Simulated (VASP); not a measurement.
# Co: single point with PBE

The system is Co.

```
CELL_PARAMETERS angstrom
2.45839 0.00000 0.00000
-1.22920 2.12903 0.00000
0.00000 0.00000 3.96069
ATOMIC_POSITIONS crystal
Co 0.33333 0.66667 0.25000
Co 0.66667 0.33333 0.75000
```

```yaml
Program: VASP 6.6.1
Task: single point
Functional: PBE
Potentials_or_basis: VASP PAW PBE potentials, release 64 (Co)
Cutoff: 520 eV
k_mesh: 15 × 15 × 8
Occupations: methfessel-paxton, width 0.1 eV
Spin: no spin polarisation
Dipole_correction: no
Further_INCAR_settings: ALGO = Normal; EDIFF = 1e-06; NBANDS = 16
```

```json
{"Pressure": "-1.6 GPa", "Band gap on the k mesh": "zero (band 9 reaches 11.21 eV, above the bottom of band 10 at 9.67 eV)"}
```

Levels at points of the mesh, in eV from the Fermi level:
| k point | band 7 | band 8 | band 9 | band 10 | band 11 | band 12 |
| --- | --- | --- | --- | --- | --- | --- |
| (0.00, 0.00, 0.00) | -1.53 | -1.16 | -1.16 | -0.05 | 0.08 | 0.08 |
| (0.00, 0.00, 0.50) | -1.97 | -1.97 | -0.26 | -0.26 | -0.26 | -0.26 |

It took 32 s on 1 thread of Intel(R) Xeon(R) Platinum 8259CL CPU @ 2.50GHz (Skylake/Cascade Lake), with other jobs on the host, peak memory 0.16 GiB.

Caveat: the run has no spin polarisation. Spin polarisation is off, so any magnetic state and its effect on volume and gap are missing.
